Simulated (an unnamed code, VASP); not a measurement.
MgAuI3: VASP beside the unnamed code

```xyz
5
Lattice="5.6859 0.0000 0.0000 0.0000 5.6859 0.0000 0.0000 0.0000 5.6859" Properties=species:S:1:pos:R:3 pbc="T T T"
Mg    2.8430    2.8430    2.8430
Au    0.0000    0.0000    0.0000
I     2.8430    0.0000    0.0000
I     0.0000    2.8430    0.0000
I     0.0000    0.0000    2.8430
```

Alike in both runs: task relaxation of cell and atoms; functional PBE; k mesh 8 × 8 × 8; occupations gaussian, width 0.1 eV; no spin polarisation.

```csv
,VASP,unnamed code
version,VASP 6.6.1,unnamed code
potentials or method,"VASP PAW PBE potentials, release 64 (Mg, Au, I)","scalar-relativistic, plane waves, PAW"
plane-wave cutoff (eV),600,420
valence electrons in the cell,34,80
```

```csv
,VASP,unnamed code,unnamed code less VASP
"gap on the k mesh at the Fermi level, each at its own relaxed structure (eV)",none,none,-
relaxed volume (Å³/atom),36.42,36.49,+0.069
relaxed length of the cell vector where the two differ most in proportion (Å),5.668,5.672,+0.0036
```

A gap of «none» marks a metal or a gap that the smearing closes. VASP's potentials hold 34 valence electrons a cell and the unnamed code's 80, so a difference there can come from the potentials and not from the codes.

Neither program's run includes spin-orbit coupling.

Cost of the runs:

- unnamed code: 85 s of wall time on 1 thread of an Arm Neoverse V1, started by `dft run input.yaml --threads 1 --pin off --max-ram 2048MiB --backend cpu --events-out ev --progress --plain --runs-dir out`.

Each time is that of a single run on a shared host, so it is rough. The unnamed code's time covers its whole relaxation, of 4 steps. The unnamed code was a development build.
